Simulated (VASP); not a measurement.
# H2 in VASP: a series of runs

The runs below take H2 through single point, relaxation of the atoms, with LDA.

All numbers are computed with VASP 6.6.1; they aren't measurements. Logs are shortened: lines on timing, memory, paths and dates and some standing lists are left out, and cuts for length are marked.

## 1. The cell of the first run

The cell holds a molecule in a box, 2 atoms: a = 9.000 Å, b = 9.500 Å, c = 10.000 Å, α = 90.00°, β = 90.00°, γ = 90.00°.

## 2. Single point, LDA

Input file INCAR:

```
  PREC = Accurate
  ENCUT = 400
  EDIFF = 1E-6
  ISMEAR = -1
  SIGMA = 0.05
  LREAL = F
  LASPH = T
  NELM = 120
  ALGO = Normal
  ISIF = 2
  LWAVE = F
  LCHARG = F
  GGA = CA
  NBANDS = 8
  GGA_COMPAT = F
  NELMDL = -8
```

Input file KPOINTS:

```
Automatic mesh
0
Gamma
  1 1 1
```

Input file POSCAR:

```
H
1.0
    9.0000000000      0.0000000000      0.0000000000
    0.0000000000      9.5000000000      0.0000000000
    0.0000000000      0.0000000000     10.0000000000
H
2
Direct
    0.5000000000      0.5000000000      0.4617381805
    0.5000000000      0.5000000000      0.5382618195
```

Potentials or basis: VASP PAW LDA potentials, release 64 (H).

Launch:

```console
$ cat potpaw_LDA.64/H/POTCAR > POTCAR
$ mpirun -np 1 vasp_gam > vasp.out
```

OUTCAR:

```text
PREC = Accurate
   ENCUT = 400
   EDIFF = 1E-6
   ISMEAR = -1
   LREAL = F
   LASPH = T
   NELM = 120
   ISIF = 2
   GGA = CA
   NELMDL = -8

 ion  position               nearest neighbor table
   1  0.500  0.500  0.462-   2 0.77
   2  0.500  0.500  0.538-   1 0.77

  LATTYP: Found a simple orthorhombic cell.
 ALAT       =     9.0000000000
 B/A-ratio  =     1.0555555556
 C/A-ratio  =     1.1111111111

  Lattice vectors:

 A1 = (   9.0000000000,   0.0000000000,   0.0000000000)
 A2 = (   0.0000000000,   9.5000000000,   0.0000000000)
 A3 = (   0.0000000000,   0.0000000000,  10.0000000000)

Analysis of symmetry for initial positions (statically):
=====================================================================
 Subroutine PRICEL returns:
 Original cell was already a primitive cell.

 Routine SETGRP: Setting up the symmetry group for a
 simple orthorhombic supercell.

 Subroutine GETGRP returns: Found  8 space group operations
 (whereof  8 operations were pure point group operations)
 out of a pool of  8 trial point group operations.

The static configuration has the point symmetry D_2h.

Analysis of symmetry for dynamics (positions and initial velocities):
=====================================================================
 Subroutine PRICEL returns:
 Original cell was already a primitive cell.

 Routine SETGRP: Setting up the symmetry group for a
 simple orthorhombic supercell.

 Subroutine GETGRP returns: Found  8 space group operations
 (whereof  8 operations were pure point group operations)
 out of a pool of  8 trial point group operations.

The dynamic configuration has the point symmetry D_2h.

 Subroutine INISYM returns: Found  8 space group operations
 (whereof  8 operations are pure point group operations),
 and found     1 'primitive' translations

----------------------------------------------------------------------------------------

                                     Primitive cell

  volume of cell :     855.0000

  direct lattice vectors                    reciprocal lattice vectors
     9.000000000  0.000000000  0.000000000     0.111111111  0.000000000  0.000000000
     0.000000000  9.500000000  0.000000000     0.000000000  0.105263158  0.000000000
     0.000000000  0.000000000 10.000000000     0.000000000  0.000000000  0.100000000

  length of vectors
     9.000000000  9.500000000 10.000000000     0.111111111  0.105263158  0.100000000

  position of ions in fractional coordinates (direct lattice)
     0.500000000  0.500000000  0.461738180
     0.500000000  0.500000000  0.538261820

  ion indices of the primitive-cell ions
   primitive index   ion index
                 1           1
                 2           2

----------------------------------------------------------------------------------------

 KPOINTS: Automatic mesh

Automatic generation of k-mesh.
 Grid dimensions read from file:
 generate k-points for:    1    1    1

 Generating k-lattice:

  Cartesian coordinates                     Fractional coordinates (reciprocal lattice)
     0.111111111  0.000000000  0.000000000     1.000000000  0.000000000  0.000000000
     0.000000000  0.105263158  0.000000000     0.000000000  1.000000000  0.000000000
     0.000000000  0.000000000  0.100000000     0.000000000  0.000000000  1.000000000

  Length of vectors
     0.111111111  0.105263158  0.100000000

  Shift w.r.t. Gamma in fractional coordinates (k-lattice)
     0.000000000  0.000000000  0.000000000

 Subroutine IBZKPT returns following result:
 ===========================================

 Found      1 irreducible k-points:

 Following reciprocal coordinates:
            Coordinates               Weight
  0.000000  0.000000  0.000000      1.000000
   k-points           NKPTS =      1   k-points in BZ     NKDIM =      1   number of bands    NBANDS=      8
   number of dos      NEDOS =    301   number of ions     NIONS =      2
   total plane-waves  NPLWV = 268800
   dimension x,y,z NGX =    60 NGY =   64 NGZ =   70
   dimension x,y,z NGXF=   120 NGYF=  128 NGZF=  140
   ions per type =               2
   NGX,Y,Z   is equivalent  to a cutoff of  11.08, 11.20, 11.64 a.u.
   NGXF,Y,Z  is equivalent  to a cutoff of  22.17, 22.40, 23.27 a.u.
 SYSTEM =  unknown system
   PREC   = accura    normal or accurate (medium, high low for compatibility)
   ISTART =      0    job   : 0-new  1-cont  2-samecut
   ICHARG =      2    charge: 1-file 2-atom 10-const
   ISPIN  =      1    spin polarized calculation?
   LNONCOLLINEAR =      F non collinear calculations
   LSORBIT =      F    spin-orbit coupling
   LASPH  =      T    aspherical Exc in radial PAW
   ENCUT  =  400.0 eV  29.40 Ry    5.42 a.u.  14.68 15.49 16.31*2*pi/ulx,y,z
   NELM   =    120;   NELMIN=  2; NELMDL= -8     # of ELM steps
   EDIFF  = 0.1E-05   stopping-criterion for ELM
   LREAL  =      F    real-space projection
   EDIFFG = 0.1E-04   stopping-criterion for IOM
   NSW    =      0    number of steps for IOM
   IBRION =     -1    ionic relax: 0-MD 1-quasi-New 2-CG
   NFREE  =      0    steps in history (QN), initial steepest desc. (CG)
   ISIF   =      2    stress and relaxation
   ISYM   =      2    0-nonsym 1-usesym 2-fastsym
   POTIM  = 0.5000    time-step for ionic-motion
   TEBEG  =    0.0;   TEEND  =   0.0 temperature during run
   PSTRESS=    0.0 pullay stress
   NELECT =       2.0000    total number of electrons
   NUPDOWN=      -1.0000    fix difference up-down
   EMIN   =  10.00;   EMAX   =-10.00  energy-range for DOS
   EFERMI =   0.00;   METHOD = LEGACY
   ISMEAR =    -1;   SIGMA  =   0.05  broadening in eV -4-tet -1-fermi 0-gaus
   EFERMI_NEDOS =   21; number of points for ismear=-14 and -15
   IALGO  =     38    algorithm
   IMIX   =      4    mixing-type and parameters
     AMIX     =   0.40;   BMIX     =  1.00
     AMIX_MAG =   1.60;   BMIX_MAG =  1.00
  volume/ion in A,a.u.               =     427.50      2884.91
  Fermi-wavevector in a.u.,A,eV,Ry     =   0.217318  0.410672  0.642565  0.047227
  Thomas-Fermi vector in A             =   0.994036
   LORBIT       =      0    0 simple, 1 ext, 2 COOP (PROOUT), +10 PAW based schemes
   GGA     = CA    functional components
   LHFCALC =     F    Hartree Fock is set to
   AEXX    =    0.0000 exact exchange contribution
   IVDW    =     0    specifies the selected vdW correction
   LEPSILON=     F    determine dielectric tensor
   LRPA    =     F    only Hartree local field effects (RPA)
 non-spin polarized calculation
  energy-cutoff  :      400.00
  volume of cell :      855.00
 maximum number of plane-waves:      7758
 NGX is ok and might be reduce to    60

 number of electron       1.9999997 magnetization

 Free energy of the ion-electron system (eV)
  ---------------------------------------------------
  ext. energy  EPLUGINS =         0.00000000
  ---------------------------------------------------
  free energy    TOTEN  =        -6.68650464 eV

  energy without entropy =       -6.68650464  energy(sigma->0) =       -6.68650464

 E-fermi :  -8.9218     XC(G=0):  -0.4215

 val. band max:      -10.1106231795   @ k =   0.0000   0.0000   0.0000
 cond. band min:      -0.1507248237   @ k =   0.0000   0.0000   0.0000
 fundamental gap:      9.9598983558
 Fermi energy:        -8.9217968924

 k-point     1 :       0.0000    0.0000    0.0000
  band No.  band energies     occupation
      1     -10.1106      2.00000
      2      -0.1507      0.00000
      3       0.3471      0.00000
      4       1.0660      0.00000
      5       1.1941      0.00000
      6       1.3754      0.00000
      7       1.5433      0.00000
      8       1.7381      0.00000

------------------------ aborting loop because EDIFF is reached ----------------------------------------

  FORCE on cell =-STRESS in cart. coord.  units (eV):
  Direction    XX          YY          ZZ          XY          YZ          ZX
  --------------------------------------------------------------------------------------
  -------------------------------------------------------------------------------------
  Total       -0.1149836     -0.1125050     -0.1126958      0.0000000      0.0000000      0.0000000
  in kB       -0.2154668     -0.2108221     -0.2111797      0.0000000      0.0000000      0.0000000
  external PRESSURE =      -0.2124895 kB  Pullay stress =       0.0000000 kB

 VOLUME and BASIS-vectors are now :
 -----------------------------------------------------------------------------
  energy-cutoff  :      400.00
  volume of cell :      855.00
      direct lattice vectors                 reciprocal lattice vectors
     9.000000000  0.000000000  0.000000000     0.111111111  0.000000000  0.000000000
     0.000000000  9.500000000  0.000000000     0.000000000  0.105263158  0.000000000
     0.000000000  0.000000000 10.000000000     0.000000000  0.000000000  0.100000000

 POSITION                                       TOTAL-FORCE (eV/Angst)
 -----------------------------------------------------------------------------------
      4.50000      4.75000      4.61738         0.000000      0.000000     -0.042078
      4.50000      4.75000      5.38262         0.000000      0.000000      0.042078
 -----------------------------------------------------------------------------------
    total drift:                                0.000000      0.000000     -0.000000

  FREE ENERGIE OF THE ION-ELECTRON SYSTEM (eV)
  ---------------------------------------------------
  free  energy   TOTEN  =        -6.6865046382 eV

  energy  without entropy=       -6.6865046381  energy(sigma->0) =       -6.68650464
```

Run time: 18 s. Hardware: 1 thread of Intel Xeon (Emerald Rapids), shared host; peak memory 0.38 GiB.

What came out:

* Free energy: -6.6865 eV
* Largest force: 0.042 eV/Å
* Gap between the frontier levels: 9.96 eV

Forces in eV/Å, atoms in the order of the input:
```
H    0.000  0.000 -0.042
H    0.000  0.000  0.042
```

Levels at points of the mesh, in eV from the valence-band top:
```tsv
k point	band 1	band 2	band 3	band 4
(0.00, 0.00, 0.00)	0.00	9.96	10.46	11.18
```

## 3. Relaxation of the atoms, LDA

Input file INCAR:

```
  PREC = Accurate
  ENCUT = 450
  EDIFF = 1E-7
  ISMEAR = -1
  SIGMA = 0.05
  LREAL = F
  LASPH = T
  NELM = 120
  ALGO = Normal
  ISIF = 2
  LWAVE = F
  LCHARG = F
  IBRION = 2
  NSW = 80
  EDIFFG = -0.02
  GGA_COMPAT = F
  NELMIN = 4
  NELMDL = -8
```

KPOINTS is that of step 2.

Input file POSCAR:

```
H
1.0
    9.0000000000      0.0000000000      0.0000000000
    0.0000000000      9.5000000000      0.0000000000
    0.0000000000      0.0000000000     10.0000000000
H
2
Direct
    0.5000000000      0.5000000000      0.4625000000
    0.5000000000      0.5000000000      0.5375000000
```

Potentials or basis: VASP PAW LDA potentials, release 64 (H).

Launch:

```console
$ cat potpaw_LDA.64/H/POTCAR > POTCAR
$ mpirun -np 1 vasp_gam > vasp.out
```

OUTCAR:

```text
PREC = Accurate
   ENCUT = 450
   EDIFF = 1E-7
   ISMEAR = -1
   LREAL = F
   LASPH = T
   NELM = 120
   ISIF = 2
   IBRION = 2
   NSW = 80
   EDIFFG = -0.02
   NELMIN = 4
   NELMDL = -8

 ion  position               nearest neighbor table
   1  0.500  0.500  0.462-   2 0.75
   2  0.500  0.500  0.538-   1 0.75

  LATTYP: Found a simple orthorhombic cell.
 ALAT       =     9.0000000000
 B/A-ratio  =     1.0555555556
 C/A-ratio  =     1.1111111111

  Lattice vectors:

 A1 = (   9.0000000000,   0.0000000000,   0.0000000000)
 A2 = (   0.0000000000,   9.5000000000,   0.0000000000)
 A3 = (   0.0000000000,   0.0000000000,  10.0000000000)

Analysis of symmetry for initial positions (statically):
=====================================================================
 Subroutine PRICEL returns:
 Original cell was already a primitive cell.

 Routine SETGRP: Setting up the symmetry group for a
 simple orthorhombic supercell.

 Subroutine GETGRP returns: Found  8 space group operations
 (whereof  8 operations were pure point group operations)
 out of a pool of  8 trial point group operations.

The static configuration has the point symmetry D_2h.

[... 122 lines left out ...]
  volume of cell :      855.00
 maximum number of plane-waves:      9303
 NGX is ok and might be reduce to    64

--------------------------------------- Ionic step        1  -------------------------------------------

 number of electron       1.9999999 magnetization

 Free energy of the ion-electron system (eV)
  ---------------------------------------------------
  ext. energy  EPLUGINS =         0.00000000
  ---------------------------------------------------
  free energy    TOTEN  =        -6.68981705 eV

  energy without entropy =       -6.68981705  energy(sigma->0) =       -6.68981705

------------------------ aborting loop because EDIFF is reached ----------------------------------------

  FORCE on cell =-STRESS in cart. coord.  units (eV):
  Direction    XX          YY          ZZ          XY          YZ          ZX
  --------------------------------------------------------------------------------------
  -------------------------------------------------------------------------------------
  Total       -0.0640020     -0.0638840      0.3264580     -0.0000000      0.0000000      0.0000000
  in kB       -0.1199328     -0.1197117      0.6117469     -0.0000000      0.0000000      0.0000000
  external PRESSURE =       0.1240341 kB  Pullay stress =       0.0000000 kB
[... 59 lines left out ...]
--------------------------------------- Ionic step        3  -------------------------------------------

 number of electron       1.9999998 magnetization

 Free energy of the ion-electron system (eV)
  ---------------------------------------------------
  ext. energy  EPLUGINS =         0.00000000
  ---------------------------------------------------
  free energy    TOTEN  =        -6.69412878 eV

  energy without entropy =       -6.69412878  energy(sigma->0) =       -6.69412878

 E-fermi :  -8.8923     XC(G=0):  -0.4178

 val. band max:      -10.1092321498   @ k =   0.0000   0.0000   0.0000
 cond. band min:      -0.1475111025   @ k =   0.0000   0.0000   0.0000
 fundamental gap:      9.9617210473
 Fermi energy:        -8.8922631338

 k-point     1 :       0.0000    0.0000    0.0000
  band No.  band energies     occupation
      1     -10.1092      2.00000
      2      -0.1475      0.00000
      3       0.3438      0.00000
      4       1.0653      0.00000
      5       1.1939      0.00000
[... 27 lines left out ...]
  FREE ENERGIE OF THE ION-ELECTRON SYSTEM (eV)
  ---------------------------------------------------
  free  energy   TOTEN  =        -6.6941287849 eV

  energy  without entropy=       -6.6941287848  energy(sigma->0) =       -6.69412878

 reached required accuracy - stopping structural energy minimisation
```

OSZICAR:

```text
N       E                     dE             d eps       ncg     rms          rms(c)
DAV:   1    -0.458531021726E+01   -0.45853E+01   -0.53093E+02    15   0.183E+02
DAV:   2    -0.744375114456E+01   -0.28584E+01   -0.28584E+01    20   0.361E+01
DAV:   3    -0.744700954922E+01   -0.32584E-02   -0.32584E-02    15   0.141E+00
[... 44 lines left out ...]
DAV:   8    -0.669412526615E+01   -0.10065E-04   -0.53771E-07    10   0.277E-03    0.121E-04
DAV:   9    -0.669412729840E+01   -0.20323E-05   -0.29490E-08    10   0.703E-04    0.115E-04
DAV:  10    -0.669412856577E+01   -0.12674E-05   -0.35784E-08    10   0.713E-04    0.207E-05
DAV:  11    -0.669412877423E+01   -0.20845E-06   -0.56841E-09    10   0.292E-04    0.708E-06
DAV:  12    -0.669412878491E+01   -0.10688E-07   -0.11177E-10    10   0.497E-05
   3 F= -.66941288E+01 E0= -.66941288E+01  d E =-.431174E-02
```

CONTCAR:

```text
H
   1.00000000000000
     9.0000000000000000    0.0000000000000000    0.0000000000000000
     0.0000000000000000    9.5000000000000000    0.0000000000000000
     0.0000000000000000    0.0000000000000000   10.0000000000000000
  H
     2
Direct
     0.5000000000000000    0.5000000000000000    0.4616912399951794
     0.5000000000000000    0.5000000000000000    0.5383087600048205

  0.00000000E+00  0.00000000E+00  0.00000000E+00
  0.00000000E+00  0.00000000E+00  0.00000000E+00
```

Run time: 33 s. Hardware: 1 thread of Intel Xeon 8481C, shared host; peak memory 0.42 GiB.

Results:

```
Free energy                     : -6.6941 eV
Energy gained by relaxing       : 2.2 meV/atom
Ionic steps                     : 3
Gap between the frontier levels : 9.96 eV
```

The path:
```
step  energy change (eV)  largest force (eV/Å)  pressure (GPa)
   1              0.0000                0.5436            0.01
   2              0.0153                1.0396           -0.06
   3             -0.0043                0.0012           -0.01
```

Final structure:
```xyz
2
Lattice="9.0000 0.0000 0.0000 0.0000 9.5000 0.0000 0.0000 0.0000 10.0000" Properties=species:S:1:pos:R:3 pbc="T T T"
H     4.5000    4.7500    4.6169
H     4.5000    4.7500    5.3831
```
